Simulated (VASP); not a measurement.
# PtSe2 (P-3m1) in VASP: further runs

PtSe2 is run at these levels: PBEsol+D3(BJ); tasks: single point.

All numbers are computed with VASP 6.6.1; they aren't measurements. Logs are shortened: lines on timing, memory, paths and dates and some standing lists are left out, and cuts for length are marked.

## (1) The cell of the first run

The structure is trigonal, space group P-3m1 (No. 164). The conventional cell has a = 3.773 Å, b = 3.773 Å, c = 4.547 Å, α = 90.00°, β = 90.00°, γ = 120.00°. Pt (site symmetry -3m) has 6 Se at 2.41 Å within 3.2 Å. Se (site symmetry 3m) has 3 Pt at 2.41 Å and 6 Se at 3.01 to 3.29 Å within 3.3 Å.

## (2) Single point, PBEsol+D3(BJ)

INCAR

```
SYSTEM = PtSe2
ALGO     = Normal         ! electronic algorithm
EDIFF    = 1E-6           ! SCF threshold, eV
ENCUT    = 500            ! plane-wave cutoff, eV
GGA      = PS             ! functional
GGA_COMPAT= .FALSE.      
ISIF     = 2              ! what is computed and relaxed
ISMEAR   = 0              ! smearing method
IVDW     = 12             ! dispersion correction
LASPH    = .TRUE.         ! aspherical terms in the spheres
LCHARG   = .FALSE.        ! write CHGCAR
LREAL    = .FALSE.        ! projectors in reciprocal space
LWAVE    = .FALSE.        ! write WAVECAR
NBANDS   = 18             ! bands
NELM     = 120            ! most SCF steps
PREC     = Accurate       ! precision mode
SIGMA    = 0.15           ! smearing width, eV
```

KPOINTS

```
k-points
0
G
  12 12 8
  0 0 0
```

POSCAR

```
PtSe2
1.0
    3.7727397208      0.0000000000      0.0000000000
   -1.8863698604      3.2672884401      0.0000000000
    0.0000000000      0.0000000000      4.5469059115
Pt Se
1 2
Direct
    0.0000000000      0.0000000000      0.0000000000
    0.3333333333      0.6666666667      0.2289515504
    0.6666666667      0.3333333333      0.7710484496
```

Potentials or basis: VASP PAW PBE potentials, release 64 (Pt, Se).

Launch:

```
$ cat potpaw_PBE.64/Pt/POTCAR potpaw_PBE.64/Se/POTCAR > POTCAR
$ mpirun -np 1 vasp_std > vasp.out
```

OUTCAR:

```text
SYSTEM = PtSe2
   EDIFF = 1E-6
   ENCUT = 500
   GGA = PS
   ISIF = 2
   ISMEAR = 0
   IVDW = 12
   LASPH = .TRUE.
   LREAL = .FALSE.
   NELM = 120
   PREC = Accurate
 IVDW          = 12

 ion  position               nearest neighbor table
   1  0.000  0.000  0.000-   2 2.41   3 2.41   3 2.41   2 2.41   3 2.41   2 2.41
   2  0.333  0.667  0.229-   1 2.41   1 2.41   1 2.41
   3  0.667  0.333  0.771-   1 2.41   1 2.41   1 2.41

  LATTYP: Found a hexagonal cell.
 ALAT       =     3.7727397208
 C/A-ratio  =     1.2052000000

  Lattice vectors:

 A1 = (   3.7727397208,   0.0000000000,   0.0000000000)
 A2 = (  -1.8863698604,   3.2672884401,   0.0000000000)
 A3 = (   0.0000000000,   0.0000000000,   4.5469059115)

Analysis of symmetry for initial positions (statically):
=====================================================================
 Subroutine PRICEL returns:
 Original cell was already a primitive cell.

 Routine SETGRP: Setting up the symmetry group for a
 hexagonal supercell.

 Subroutine GETGRP returns: Found 12 space group operations
 (whereof 12 operations were pure point group operations)
 out of a pool of 24 trial point group operations.

The static configuration has the point symmetry D_3d.

Analysis of symmetry for dynamics (positions and initial velocities):
=====================================================================
 Subroutine PRICEL returns:
 Original cell was already a primitive cell.

 Routine SETGRP: Setting up the symmetry group for a
 hexagonal supercell.

 Subroutine GETGRP returns: Found 12 space group operations
 (whereof 12 operations were pure point group operations)
 out of a pool of 24 trial point group operations.

The dynamic configuration has the point symmetry D_3d.

 Subroutine INISYM returns: Found 12 space group operations
 (whereof 12 operations are pure point group operations),
 and found     1 'primitive' translations

----------------------------------------------------------------------------------------

                                     Primitive cell

  volume of cell :      56.0480

  direct lattice vectors                    reciprocal lattice vectors
     3.772739721  0.000000000  0.000000000     0.265059366  0.153032097  0.000000000
    -1.886369860  3.267288440  0.000000000     0.000000000  0.306064193  0.000000000
     0.000000000  0.000000000  4.546905911     0.000000000  0.000000000  0.219929776

  length of vectors
     3.772739721  3.772739721  4.546905911     0.306064193  0.306064193  0.219929776

  position of ions in fractional coordinates (direct lattice)
     0.000000000  0.000000000  0.000000000
     0.333333333  0.666666667  0.228951550
     0.666666667  0.333333333  0.771048450

  ion indices of the primitive-cell ions
   primitive index   ion index
                 1           1
                 2           2
                 3           3

----------------------------------------------------------------------------------------

 KPOINTS: k-points

Automatic generation of k-mesh.
 Grid dimensions read from file:
 generate k-points for:   12   12    8

 Generating k-lattice:

  Cartesian coordinates                     Fractional coordinates (reciprocal lattice)
     0.022088281  0.012752675  0.000000000     0.083333333 -0.000000000  0.000000000
     0.000000000  0.025505349  0.000000000     0.000000000  0.083333333  0.000000000
     0.000000000  0.000000000  0.027491222     0.000000000  0.000000000  0.125000000

  Length of vectors
     0.025505349  0.025505349  0.027491222

  Shift w.r.t. Gamma in fractional coordinates (k-lattice)
     0.000000000  0.000000000  0.000000000

 Subroutine IBZKPT returns following result:
 ===========================================

 Found    131 irreducible k-points:

 Following reciprocal coordinates:
            Coordinates               Weight
  0.000000  0.000000  0.000000      1.000000
  0.083333 -0.000000  0.000000      6.000000
  0.166667 -0.000000  0.000000      6.000000
  0.250000 -0.000000  0.000000      6.000000
  0.333333 -0.000000  0.000000      6.000000
  0.416667 -0.000000  0.000000      6.000000
[... 16 lines left out ...]
  0.166667 -0.000000  0.125000      6.000000
  0.000000  0.166667  0.125000      6.000000
 [... further k-points ...]
   k-points           NKPTS =    131   k-points in BZ     NKDIM =    131   number of bands    NBANDS=     18
   number of dos      NEDOS =    301   number of ions     NIONS =      3
   total plane-waves  NPLWV =  28224
   dimension x,y,z NGX =    28 NGY =   28 NGZ =   36
   dimension x,y,z NGXF=    56 NGYF=   56 NGZF=   72
   ions per type =               1   2
   NGX,Y,Z   is equivalent  to a cutoff of  12.34, 12.34, 13.16 a.u.
   NGXF,Y,Z  is equivalent  to a cutoff of  24.68, 24.68, 26.32 a.u.
 SYSTEM =  PtSe2
   PREC   = accura    normal or accurate (medium, high low for compatibility)
   ISTART =      0    job   : 0-new  1-cont  2-samecut
   ICHARG =      2    charge: 1-file 2-atom 10-const
   ISPIN  =      1    spin polarized calculation?
   LNONCOLLINEAR =      F non collinear calculations
   LSORBIT =      F    spin-orbit coupling
   LASPH  =      T    aspherical Exc in radial PAW
   ENCUT  =  500.0 eV  36.75 Ry    6.06 a.u.   6.88  6.88  8.29*2*pi/ulx,y,z
   NELM   =    120;   NELMIN=  2; NELMDL= -5     # of ELM steps
   EDIFF  = 0.1E-05   stopping-criterion for ELM
   LREAL  =      F    real-space projection
   EDIFFG = 0.1E-04   stopping-criterion for IOM
   NSW    =      0    number of steps for IOM
   IBRION =     -1    ionic relax: 0-MD 1-quasi-New 2-CG
   NFREE  =      0    steps in history (QN), initial steepest desc. (CG)
   ISIF   =      2    stress and relaxation
   ISYM   =      2    0-nonsym 1-usesym 2-fastsym
   POTIM  = 0.5000    time-step for ionic-motion
   TEBEG  =    0.0;   TEEND  =   0.0 temperature during run
   PSTRESS=    0.0 pullay stress
   NELECT =      22.0000    total number of electrons
   NUPDOWN=      -1.0000    fix difference up-down
   EMIN   =  10.00;   EMAX   =-10.00  energy-range for DOS
   EFERMI =   0.00;   METHOD = LEGACY
   ISMEAR =     0;   SIGMA  =   0.15  broadening in eV -4-tet -1-fermi 0-gaus
   EFERMI_NEDOS =   21; number of points for ismear=-14 and -15
   IALGO  =     38    algorithm
   IMIX   =      4    mixing-type and parameters
     AMIX     =   0.40;   BMIX     =  1.00
     AMIX_MAG =   1.60;   BMIX_MAG =  1.00
  volume/ion in A,a.u.               =      18.68       126.08
  Fermi-wavevector in a.u.,A,eV,Ry     =   1.198659  2.265137 19.548623  1.436783
  Thomas-Fermi vector in A             =   2.334542
   LORBIT       =      0    0 simple, 1 ext, 2 COOP (PROOUT), +10 PAW based schemes
   GGA     = PS    functional components
   LHFCALC =     F    Hartree Fock is set to
   AEXX    =    0.0000 exact exchange contribution
   IVDW    =    12    specifies the selected vdW correction
   LEPSILON=     F    determine dielectric tensor
   LRPA    =     F    only Hartree local field effects (RPA)
 non-spin polarized calculation
 Gauss-broadening in eV      SIGMA  =   0.15
  energy-cutoff  :      500.00
  volume of cell :       56.05
 maximum number of plane-waves:      1455
   NGX = 13   NGY = 13   NGZ = 17

 number of electron      21.9999999 magnetization

 Free energy of the ion-electron system (eV)
  ---------------------------------------------------
  ext. energy  EPLUGINS =         0.00000000
  ---------------------------------------------------
  free energy    TOTEN  =       -15.30576702 eV

  energy without entropy =      -15.29800773  energy(sigma->0) =      -15.30188738

 E-fermi :   7.6043     XC(G=0): -11.1825

 val. band max:        7.5580108696   @ k =   0.1667  -0.0000   0.0000
 cond. band min:       7.6068781303   @ k =   0.0000   0.0000   0.0000
 fundamental gap:      0.0488672608
 Fermi energy:         7.6042622591

 k-point     1 :       0.0000    0.0000    0.0000
  band No.  band energies     occupation
      1      -9.3066      2.00000
      2      -5.1159      2.00000
      3      -0.3136      2.00000
      4      -0.3136      2.00000
      5       0.0487      2.00000
      6       2.9851      2.00000
[... 10 lines left out ...]
     17      14.2673      0.00000
     18      18.3038      0.00000

 k-point     2 :       0.0833   -0.0000    0.0000
  band No.  band energies     occupation
      1      -9.2195      2.00000
      2      -5.2202      2.00000
      3      -0.2467      2.00000
      4      -0.1745      2.00000
      5       0.1361      2.00000
      6       2.8784      2.00000
[... 10 lines left out ...]
     17      14.5487      0.00000
     18      17.9882      0.00000

 k-point     3 :       0.1667   -0.0000    0.0000
  band No.  band energies     occupation
      1      -8.9656      2.00000
      2      -5.4880      2.00000
      3      -0.0528      2.00000
      4       0.1561      2.00000
      5       0.4116      2.00000
      6       2.5201      2.00000
[... 10 lines left out ...]
     17      15.2651      0.00000
     18      16.8740      0.00000

 k-point     4 :       0.2500   -0.0000    0.0000
  band No.  band energies     occupation
      1      -8.5681      2.00000
      2      -5.8346      2.00000
      3       0.2447      2.00000
      4       0.4261      2.00000
      5       0.9036      2.00000
      6       1.9038      2.00000
[... 375 lines left out ...]
      4      -0.2502      2.00000
      5       0.4766      2.00000
      6       2.8381      2.00000
[... 10 lines left out ...]
     17      14.7303      0.00000
     18      17.5657      0.00000

 k-point    23 :       0.1667   -0.0000    0.1250
  band No.  band energies     occupation
      1      -8.9024      2.00000
      2      -5.6389      2.00000
      3      -0.0482      2.00000
      4      -0.0136      2.00000
      5       0.7870      2.00000
      6       2.5752      2.00000
[... 10 lines left out ...]
     17      14.6437      0.00000
     18      16.3932      0.00000

 k-point    24 :       0.0000    0.1667    0.1250
  band No.  band energies     occupation
      1      -8.9078      2.00000
      2      -5.6103      2.00000
      3      -0.1502      2.00000
      4      -0.0735      2.00000
      5       0.8910      2.00000
      6       2.4043      2.00000
[... 10 lines left out ...]
     17      15.7109      0.00000
     18      16.2781      0.00000

 [... further k-points ...]

------------------------ aborting loop because EDIFF is reached ----------------------------------------

 Edisp (eV)   -1.39357

 E8    (eV) :    -0.9071

  FORCE on cell =-STRESS in cart. coord.  units (eV):
  Direction    XX          YY          ZZ          XY          YZ          ZX
  --------------------------------------------------------------------------------------
  -------------------------------------------------------------------------------------
  Total       5.22623     5.22623     4.46537    -0.00000     0.00000    -0.00000
  in kB     149.39589   149.39589   127.64611    -0.00000     0.00000    -0.00000
  external pressure =      142.15 kB  Pullay stress =        0.00 kB

 VOLUME and BASIS-vectors are now :
 -----------------------------------------------------------------------------
  energy-cutoff  :      500.00
  volume of cell :       56.05
      direct lattice vectors                 reciprocal lattice vectors
     3.772739721  0.000000000  0.000000000     0.265059366  0.153032097  0.000000000
    -1.886369860  3.267288440  0.000000000     0.000000000  0.306064193  0.000000000
     0.000000000  0.000000000  4.546905911     0.000000000  0.000000000  0.219929776

 POSITION                                       TOTAL-FORCE (eV/Angst)
 -----------------------------------------------------------------------------------
      0.00000      0.00000      0.00000        -0.000000      0.000000      0.000000
     -0.00000      2.17819      1.04102        -0.000000      0.000000      2.813599
      1.88637      1.08910      3.50588         0.000000     -0.000000     -2.813599
 -----------------------------------------------------------------------------------
    total drift:                               -0.000000      0.000000      0.000000

  FREE ENERGIE OF THE ION-ELECTRON SYSTEM (eV)
  ---------------------------------------------------
  free  energy   TOTEN  =       -16.6993386220 eV

  energy  without entropy=      -16.6915793294  energy(sigma->0) =      -16.69545898
```

Run time: 98 s. Hardware: 1 thread of Intel Xeon 8481C, shared host; peak memory 0.27 GiB.

What came out:

* Free energy: -16.6993 eV
* Pressure: 14.2 GPa
* Largest force: 2.814 eV/Å
* Band gap on the k mesh: zero (bands 11 and 12 overlap by 0.27 eV)
* Dispersion energy per atom: -0.465 eV

Forces in eV/Å, atoms in the order of the input:
```
Pt   0.000  0.000  0.000
Se   0.000  0.000  2.814
Se   0.000  0.000 -2.814
```

Caveat: the cell stands under pressure; the PAW data sets were made with another functional, which shifts forces and pressure a little; spin-orbit coupling is left out, which moves the levels of the heavy elements.

## (3) Single point, PBEsol+D3(BJ)

INCAR

```
PREC = Accurate ; ENCUT = 500
EDIFF = 1E-6 ; ISMEAR = 0
SIGMA = 0.15 ; LREAL = F
LASPH = T ; NELM = 120
ALGO = Normal ; ISIF = 2
LWAVE = F ; LCHARG = F
GGA = PS ; IVDW = 12
NBANDS = 18 ; GGA_COMPAT = F
```

KPOINTS

```
Automatic mesh
0
Gamma
  12 12 8
```

POSCAR

```
PtSe2
1.0
    3.7388646046      0.0000000000      0.0000000000
   -1.8694323023      3.2379517289      0.0000000000
    0.0000000000      0.0000000000      4.6296715343
Pt Se
1 2
Direct
    0.0000000000      0.0000000000      0.0000000000
    0.3333333333      0.6666666667      0.2937509639
    0.6666666667      0.3333333333      0.7062490361
```

Potentials or basis: VASP PAW PBE potentials, release 64 (Pt, Se).

Launch:

```
$ cat potpaw_PBE.64/Pt/POTCAR potpaw_PBE.64/Se/POTCAR > POTCAR
$ mpirun -np 1 vasp_std > vasp.out
```

It took 2 min on 1 thread of Intel Xeon 8481C, shared host; peak memory 0.28 GiB.

The run converged. Its results:

- Free energy: -17.1361 eV
- Pressure: -4.7 GPa
- Largest force: 1.221 eV/Å
- Band gap on the k mesh: zero (bands 11 and 12 overlap by 0.52 eV)
- Dispersion energy per atom: -0.464 eV

Forces in eV/Å, atoms in the order of the input:
```
Pt   0.000  0.000  0.000
Se   0.000  0.000 -1.221
Se   0.000  0.000  1.221
```

Stress tensor (GPa, compression positive):
```
-4.64  0.00  0.00
 0.00 -4.64  0.00
 0.00  0.00 -4.88
```

Levels at points of the mesh, in eV from the Fermi level:
```tsv
k point	band 8	band 9	band 10	band 11	band 12	band 13	band 14	band 15
(0.00, 0.00, 0.00)	-2.48	-0.77	-0.77	0.44	0.44	0.72	3.63	4.18
(0.50, 0.00, 0.00)	-3.15	-3.08	-2.96	-2.71	0.36	2.88	5.73	6.33
(0.00, 0.00, 0.50)	-2.91	-2.09	-2.09	-1.83	2.49	2.49	5.15	6.67
(0.50, 0.00, 0.50)	-2.99	-2.73	-1.94	-0.99	0.01	1.70	5.06	5.42
```

Caveat: the cell stands under tension; the PAW data sets were made with another functional, which shifts forces and pressure a little; spin-orbit coupling is left out, which moves the levels of the heavy elements.

The gap in the log of VASP goes by the Fermi energy; the results here count the filled bands.